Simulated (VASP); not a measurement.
A run of VASP 6.6.1 is set up as follows.

INCAR

```
ALGO = Normal ; DIPOL = 0.5 0.5 0.500
EDIFF = 1E-6 ; ENCUT = 400
GGA = PE ; GGA_COMPAT = False
IDIPOL = 3 ; ISIF = 2
ISMEAR = 0 ; LASPH = True
LCHARG = False ; LDIPOL = True
LREAL = False ; LWAVE = False
NBANDS = 20 ; NELM = 120
NELMDL = -8 ; PREC = Accurate
SIGMA = 0.1
```

File KPOINTS:

```
k-points
0
Gamma
  6 6 1
```

POSCAR

```
WSe2
1.0
    3.4618320000      0.0000000000      0.0000000000
   -1.7309160000      2.9980340000      0.0000000000
    0.0000000000      0.0000000000     18.0000000000
W Se
1 2
Direct
    0.3333333300      0.6666666700      0.5000000000
    0.6666666700      0.3333333300      0.5943344200
    0.6666666700      0.3333333300      0.4056655800
```

Potentials or basis: VASP PAW PBE potentials, release 64 (W_sv, Se).

Run with:

```bash
$ cat potpaw_PBE.64/W_sv/POTCAR potpaw_PBE.64/Se/POTCAR > POTCAR
$ mpirun -np 1 vasp_std > vasp.out
```

(1) Predict the largest force.

(2) What does it give for the band gap on the k mesh?

## Answers

(1) 1.004 eV/Å.

(2) 1.21 eV.

Caveat: spin-orbit coupling is left out, which moves the levels of the heavy elements.

Run time: the PBE single point behind this (3 atoms in its input) took 30 s (wall time) on one MPI rank of Intel Xeon (Emerald Rapids). The host was shared with other jobs.
